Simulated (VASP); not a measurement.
# K (R-3) in VASP: further runs, part 2 of 2

VASP 6.6.1.

## (3) Single point, PBE

This run uses another cell than the first one, of 79.84 Å³/atom.

INCAR

```
SYSTEM = K
PREC = Accurate ; ENCUT = 520
EDIFF = 1E-7 ; ISMEAR = 0
SIGMA = 0.1 ; LREAL = .False.
LASPH = .True. ; NELM = 80
ALGO = Normal ; ISIF = 2
LWAVE = .False. ; LCHARG = .False.
GGA = PE ; NBANDS = 36
```

KPOINTS

```
Automatic mesh
0
Gamma
  3 3 3
  0 0 0
```

POSCAR

```
K
1.0
    8.0854615643      4.6681434107      2.1153627818
   -8.0854615643      4.6681434107      2.1153627818
    0.0000000000     -9.3362868213      2.1153627818
K
6
Direct
    0.5845000000      0.3510000000      0.2465000000
    0.2465000000      0.5845000000      0.3510000000
    0.3510000000      0.2465000000      0.5845000000
    0.4155000000      0.6490000000      0.7535000000
    0.7535000000      0.4155000000      0.6490000000
    0.6490000000      0.7535000000      0.4155000000
```

Potentials or basis: VASP PAW PBE potentials, release 64 (K_sv).

Started as:

```bash
$ cat potpaw_PBE.64/K_sv/POTCAR > POTCAR
$ mpirun -np 1 vasp_std > vasp.out
```

OUTCAR:

```text
SYSTEM = K
   PREC = Accurate
   ENCUT = 520
   EDIFF = 1E-7
   ISMEAR = 0
   LREAL = .False.
   LASPH = .True.
   NELM = 80
   ISIF = 2
   GGA = PE

 ion  position               nearest neighbor table
   1  0.584  0.351  0.246-   5 3.11   6 3.11
   2  0.246  0.584  0.351-   4 3.11   6 3.11
   3  0.351  0.246  0.584-   4 3.11   5 3.11
   4  0.416  0.649  0.754-   2 3.11   3 3.11
   5  0.754  0.416  0.649-   1 3.11   3 3.11
   6  0.649  0.754  0.416-   1 3.11   2 3.11

  LATTYP: Found a trigonal (rhomboedric) cell.
 ALAT       =     9.5729311765
 COS(alpha) =    -0.4267561602

  Lattice vectors:

 A1 = (   8.0854615643,   4.6681434107,   2.1153627818)
 A2 = (  -8.0854615643,   4.6681434107,   2.1153627818)
 A3 = (   0.0000000000,  -9.3362868213,   2.1153627818)

Analysis of symmetry for initial positions (statically):
=====================================================================
 Subroutine PRICEL returns:
 Original cell was already a primitive cell.

 Routine SETGRP: Setting up the symmetry group for a
 trigonal (rhombohedral) supercell.

 Subroutine GETGRP returns: Found  6 space group operations
 (whereof  6 operations were pure point group operations)
 out of a pool of 12 trial point group operations.

The static configuration has the point symmetry S_6 .

Analysis of symmetry for dynamics (positions and initial velocities):
=====================================================================
 Subroutine PRICEL returns:
 Original cell was already a primitive cell.

 Routine SETGRP: Setting up the symmetry group for a
 trigonal (rhombohedral) supercell.

 Subroutine GETGRP returns: Found  6 space group operations
[... 108 lines left out ...]
   EFERMI_NEDOS =   21; number of points for ismear=-14 and -15
   IALGO  =     38    algorithm
   IMIX   =      4    mixing-type and parameters
     AMIX     =   0.40;   BMIX     =  1.00
     AMIX_MAG =   1.60;   BMIX_MAG =  1.00
  volume/ion in A,a.u.               =      79.84       538.80
  Fermi-wavevector in a.u.,A,eV,Ry     =   0.790820  1.494433  8.509036  0.625396
  Thomas-Fermi vector in A             =   1.896238
   LORBIT       =      0    0 simple, 1 ext, 2 COOP (PROOUT), +10 PAW based schemes
   GGA     = PE    functional components
   LHFCALC =     F    Hartree Fock is set to
   AEXX    =    0.0000 exact exchange contribution
   IVDW    =     0    specifies the selected vdW correction
   LEPSILON=     F    determine dielectric tensor
   LRPA    =     F    only Hartree local field effects (RPA)
 non-spin polarized calculation
 Gauss-broadening in eV      SIGMA  =   0.10
  energy-cutoff  :      520.00
  volume of cell :      479.05
 maximum number of plane-waves:     12926
   NGX = 35   NGY = 35   NGZ = 35

 number of electron      54.0000001 magnetization

 Free energy of the ion-electron system (eV)
  ---------------------------------------------------
  ext. energy  EPLUGINS =         0.00000000
  ---------------------------------------------------
  free energy    TOTEN  =        -3.07491980 eV

  energy without entropy =       -3.04618295  energy(sigma->0) =       -3.06055137

 E-fermi :  -0.2567     XC(G=0):  -5.3825

 val. band max:       -0.2727171303   @ k =   0.3333   0.3333  -0.0000
 cond. band min:      -0.1633373379   @ k =   0.0000   0.0000   0.0000
 fundamental gap:      0.1093797923
 Fermi energy:        -0.2566555478

 k-point     1 :       0.0000    0.0000    0.0000
  band No.  band energies     occupation
      1     -33.1727      2.00000
      2     -33.1300      2.00000
      3     -33.1300      2.00000
      4     -33.0457      2.00000
      5     -33.0457      2.00000
      6     -33.0036      2.00000
[... 223 lines left out ...]
     35       1.7507      0.00000
     36       2.0070      0.00000

------------------------ aborting loop because EDIFF is reached ----------------------------------------

  FORCE on cell =-STRESS in cart. coord.  units (eV):
  Direction    XX          YY          ZZ          XY          YZ          ZX
  --------------------------------------------------------------------------------------
  -------------------------------------------------------------------------------------
  Total        4.7035920      4.7035920      0.1603669     -0.0000000      0.0000000      0.0000000
  in kB       15.7309557     15.7309557      0.5363402     -0.0000000      0.0000000      0.0000000
  external PRESSURE =      10.6660838 kB  Pullay stress =       0.0000000 kB

 VOLUME and BASIS-vectors are now :
 -----------------------------------------------------------------------------
  energy-cutoff  :      520.00
  volume of cell :      479.05
      direct lattice vectors                 reciprocal lattice vectors
     8.085461564  4.668143411  2.115362782     0.061839389  0.035702988  0.157577384
    -8.085461564  4.668143411  2.115362782    -0.061839389  0.035702988  0.157577384
     0.000000000 -9.336286821  2.115362782     0.000000000 -0.071405975  0.157577384

 POSITION                                       TOTAL-FORCE (eV/Angst)
 -----------------------------------------------------------------------------------
      1.88796      2.06565      2.50036         0.587251      0.652191     -0.837899
     -2.73289      0.60219      2.50036        -0.858440      0.182478     -0.837899
      0.84493     -2.66784      2.50036         0.271189     -0.834670     -0.837899
     -1.88796     -2.06565      3.84573        -0.587251     -0.652191      0.837899
      2.73289     -0.60219      3.84573         0.858440     -0.182478      0.837899
     -0.84493      2.66784      3.84573        -0.271189      0.834670      0.837899
 -----------------------------------------------------------------------------------
    total drift:                                0.000000     -0.000000      0.000000

  FREE ENERGIE OF THE ION-ELECTRON SYSTEM (eV)
  ---------------------------------------------------
  free  energy   TOTEN  =        -3.0749197980 eV

  energy  without entropy=       -3.0461829515  energy(sigma->0) =       -3.06055137
```

OSZICAR:

```text
N       E                     dE             d eps       ncg     rms          rms(c)
DAV:   1     0.421561855641E+03    0.42156E+03   -0.22906E+04   464   0.119E+03
DAV:   2     0.311294121874E+02   -0.39043E+03   -0.38571E+03   520   0.342E+02
DAV:   3    -0.117133469367E+01   -0.32301E+02   -0.32030E+02   640   0.725E+01
DAV:   4    -0.307249434723E+01   -0.19012E+01   -0.18879E+01   624   0.185E+01
DAV:   5    -0.320418894346E+01   -0.13169E+00   -0.13163E+00   680   0.322E+00    0.643E+00
DAV:   6    -0.309651995840E+01    0.10767E+00   -0.26694E-01   512   0.230E+00    0.376E+00
DAV:   7    -0.307612829629E+01    0.20392E-01   -0.22321E-01   536   0.182E+00    0.632E-01
DAV:   8    -0.307514596373E+01    0.98233E-03   -0.58146E-02   520   0.114E+00    0.153E-01
DAV:   9    -0.307487601783E+01    0.26995E-03   -0.54797E-03   640   0.336E-01    0.132E-01
DAV:  10    -0.307491170840E+01   -0.35691E-04   -0.35440E-04   648   0.939E-02    0.394E-02
DAV:  11    -0.307492664290E+01   -0.14934E-04   -0.60516E-05   704   0.330E-02    0.206E-02
DAV:  12    -0.307492233298E+01    0.43099E-05   -0.30889E-05   520   0.255E-02    0.941E-03
DAV:  13    -0.307492049427E+01    0.18387E-05   -0.11598E-05   528   0.170E-02    0.321E-03
DAV:  14    -0.307491952822E+01    0.96606E-06   -0.92774E-07   616   0.425E-03    0.136E-03
DAV:  15    -0.307491971960E+01   -0.19139E-06   -0.16782E-07   336   0.233E-03    0.838E-04
DAV:  16    -0.307491979802E+01   -0.78420E-07   -0.20857E-08   288   0.111E-03
   1 F= -.30749198E+01 E0= -.30605514E+01  d E =-.287368E-01
```

stdout:

```text
POSCAR found type information on POSCAR K
 POSCAR found :  1 types and       6 ions
 scaLAPACK will be used
 LDA part: xc-table for (Slater+PW92), standard interpolation
 POSCAR, INCAR and KPOINTS ok, starting setup
 FFT: planning ... GRIDC
 FFT: planning ... GRID_SOFT
 FFT: planning ... GRID
 WAVECAR not read
 entering main loop
```

Wall time 1.9 min (1 thread of Intel Xeon 6975P-C (Granite Rapids), shared host); peak memory 0.75 GiB.

Results:

| Property | Result |
| --- | --- |
| Free energy | -3.0749 eV |
| Pressure | 1.1 GPa |
| Largest force | 1.213 eV/Å |
| Band gap on the k mesh | zero (bands 27 and 28 overlap by 0.42 eV) |

Forces in eV/Å, atoms in the order of the input:
```
K    0.587  0.652 -0.838
K   -0.858  0.182 -0.838
K    0.271 -0.835 -0.838
K   -0.587 -0.652  0.838
K    0.858 -0.182  0.838
K   -0.271  0.835  0.838
```

Stress tensor (GPa, compression positive):
```
1.57 0.00 0.00
0.00 1.57 0.00
0.00 0.00 0.05
```

Caveat: the k points lie up to 0.36 Å⁻¹ apart; forces of over 1 eV/Å act on the atoms, so gaps and moduli don't describe the material at rest.

## (4) Single point, PBE

INCAR

```
SYSTEM = K
PREC = Accurate
ENCUT = 520
EDIFF = 1E-6
ISMEAR = 0
SIGMA = 0.1
LREAL = .FALSE.
LASPH = .TRUE.
NELM = 60
ALGO = Fast
ISIF = 2
LWAVE = .FALSE.
LCHARG = .TRUE.
GGA = PE
LELF = .TRUE.
LVHAR = .TRUE.
NBANDS = 36
```

KPOINTS

```
regular mesh
0
G
  6 6 6
  0 0 0
```

POSCAR

```
K
1.0
    8.9760203636      5.1823077732      1.6067084999
   -8.9760203636      5.1823077732      1.6067084999
    0.0000000000    -10.3646155463      1.6067085001
K
6
Direct
    0.4422350087      0.2441495021      0.0325090241
    0.0325090241      0.4422350087      0.2441495021
    0.2441495021      0.0325090241      0.4422350087
    0.5577649913      0.7558504979      0.9674909759
    0.9674909759      0.5577649913      0.7558504979
    0.7558504979      0.9674909759      0.5577649913
```

Started as:

```bash
$ cat potpaw_PBE.64/K_sv/POTCAR > POTCAR
$ mpirun -np 1 vasp_std > vasp.out
```

Wall time 24 min (1 thread of Intel Xeon 6975P-C (Granite Rapids), shared host); peak memory 1.2 GiB.

It converged, with:

```yaml
Free_energy: -5.9494 eV
Pressure: 0.2 GPa
Largest_force: 0.023 eV/Å
Band_gap_on_the_k_mesh: zero (bands 27 and 28 overlap by 1.02 eV)
```

Forces in eV/Å, atoms in the order of the input:
```
K   -0.012 -0.006  0.019
K    0.011 -0.007  0.019
K    0.001  0.013  0.019
K    0.012  0.006 -0.019
K   -0.011  0.007 -0.019
K   -0.001 -0.013 -0.019
```

Stress tensor (GPa, compression positive):
```
0.14 0.00 0.00
0.00 0.14 0.00
0.00 0.00 0.27
```

Levels at points of the mesh, in eV from the Fermi level:
| k point | band 25 | band 26 | band 27 | band 28 | band 29 | band 30 |
| --- | --- | --- | --- | --- | --- | --- |
| (0.00, 0.00, 0.00) | -2.13 | -0.30 | -0.19 | -0.19 | -0.19 | -0.19 |
| (0.50, 0.00, 0.00) | -0.25 | -0.25 | 0.50 | 0.51 | 0.72 | 0.72 |
| (0.50, 0.50, 0.00) | -1.69 | -1.53 | -0.67 | -0.52 | 0.95 | 0.99 |
| (0.50, 0.50, 0.50) | 0.12 | 0.12 | 0.12 | 0.12 | 0.36 | 0.37 |

## (5) Single point, PBE

This run uses another cell than the first one, of 80.36 Å³/atom.

INCAR

```
  ALGO = Fast
  EDIFF = 1E-6
  ENCUT = 520
  GGA = PE
  ISIF = 2
  ISMEAR = 0
  KPAR = 4
  LASPH = True
  LCHARG = True
  LREAL = False
  LVHAR = True
  LWAVE = False
  NBANDS = 36
  NELM = 60
  PREC = Accurate
  SIGMA = 0.1
```

KPOINTS

```
k-points
0
Gamma
  9 9 9
```

POSCAR

```
K
1.0
    9.4487579463      5.4552429438      1.5590200528
   -9.4487579463      5.4552429438      1.5590200528
    0.0000000000    -10.9104858875      1.5590200530
K
6
Direct
    0.4208740228      0.2704418023      0.0055055375
    0.0055055375      0.4208740228      0.2704418023
    0.2704418023      0.0055055375      0.4208740228
    0.5791259772      0.7295581977      0.9944944625
    0.9944944625      0.5791259772      0.7295581977
    0.7295581977      0.9944944625      0.5791259772
```

Started as:

```bash
$ cat potpaw_PBE.64/K_sv/POTCAR > POTCAR
$ mpirun -np 4 vasp_std > vasp.out
```

Wall time 29 min (4 MPI ranks of Intel Xeon 6975P-C (Granite Rapids), shared host); peak memory 2.1 GiB.

The run converged. Its results:

```yaml
Free_energy: -6.0239 eV
Pressure: 0.0 GPa
Largest_force: 0.004 eV/Å
Band_gap_on_the_k_mesh: zero (bands 27 and 28 overlap by 1.14 eV)
```

Forces in eV/Å, atoms in the order of the input:
```
K    0.000  0.003  0.002
K   -0.003 -0.001  0.002
K    0.003 -0.002  0.002
K    0.000 -0.003 -0.002
K    0.003  0.001 -0.002
K   -0.003  0.002 -0.002
```

Levels at points of the mesh, in eV from the Fermi level:
```tsv
k point	band 23	band 24	band 25	band 26	band 27	band 28	band 29	band 30	band 31	band 32
(0.00, 0.00, 0.00)	-15.66	-15.66	-2.08	-0.41	-0.37	-0.37	-0.28	-0.28	0.24	2.22
```

## (6) The runs side by side

| cell | k mesh | gap on the mesh (eV) | pressure (GPa) | largest force (eV/Å) |
| --- | --- | --- | --- | --- |
| a = 10.488 Å, angles 117.7°, 6 atoms, atomic positions A | 3 × 3 × 3 | none | 0.2 | 0.02 |
| a = 9.573 Å, angles 115.3°, 6 atoms, atomic positions B | 3 × 3 × 3 | none | 1.1 | 1.21 |
| a = 10.488 Å, angles 117.7°, 6 atoms, atomic positions A | 6 × 6 × 6 | none | 0.2 | 0.02 |
| a = 11.021 Å, angles 118.0°, 6 atoms, atomic positions C | 9 × 9 × 9 | none | 0.0 | - |

Alike in all rows: task single point; level PBE; potentials or basis VASP PAW PBE potentials, release 64 (K_sv); no spin polarisation; cutoff (eV) 520; smearing gaussian 0.1 eV.

Caveats: some runs use coarse meshes; forces of over 1 eV/Å act on the atoms, so gaps and moduli don't describe the material at rest (at least some runs).

Absolute energies hang on the potentials; compare differences alone.

The gap in the log of VASP goes by the Fermi energy; the results here count the filled bands.